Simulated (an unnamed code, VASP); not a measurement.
## NbSnS4: VASP beside the unnamed code

```
Nb Sn S
1.0
     2.22805    1.28637    7.50957
    -2.22805    1.28637    7.50957
     0.00000   -2.57273    7.50957
Nb Sn S
1 1 4
Direct
  0.50000 0.50000 0.50000
  0.00000 0.00000 0.00000
  0.39089 0.39089 0.39089
  0.84759 0.84759 0.84759
  0.15241 0.15241 0.15241
  0.60911 0.60911 0.60911
```

Change from the starting cell: species swapped into the Mg4SiGe type (R-3m, No. 166).

Alike in both runs: functional PBE; k mesh 12 × 12 × 12; occupations gaussian, width 0.1 eV; no spin polarisation.

The unnamed code relaxed the structure, and its values are those at the end. VASP's run is a single point on that final structure, the one shown.

```csv
,VASP,unnamed code
version,VASP 6.6.1,unnamed code
potentials or method,"VASP PAW PBE potentials, release 64 (Nb_sv, Sn_d, S)","scalar-relativistic, plane waves, PAW"
plane-wave cutoff (eV),520,420
valence electrons in the cell,51,51
```

|  | VASP | unnamed code | unnamed code less VASP |
| --- | --- | --- | --- |
| gap on the k mesh at the Fermi level (eV) | none | none | - |
| pressure (GPa) | -0.2 | 0.0 | +0.17 |
| rms of the force components (eV/Å) | 0.006 | 0.002 | -0.0040 |

A gap of «none» marks a metal or a gap that the smearing closes. The functional is the same, so the differences come from potentials, cutoffs and numerics.

Cost of the runs:

|  | VASP | unnamed code |
| --- | --- | --- |
| wall time | not given | 170 s |
| run on | 1 core | 1 thread |
| processor | Intel Xeon 8259CL | AMD EPYC 7R43 (Zen 3) |
| launch command | `mpirun -np 1 vasp_std > vasp.out` | `dft run input.yaml --threads 1 --pin off --max-ram 2560MiB --backend cpu --events-out ev --progress --plain --runs-dir out` |

Each time is that of a single run on a shared host, so it is rough. The unnamed code's time covers its whole relaxation, of 4 steps. The unnamed code was a development build. These times show the scale of the cost.
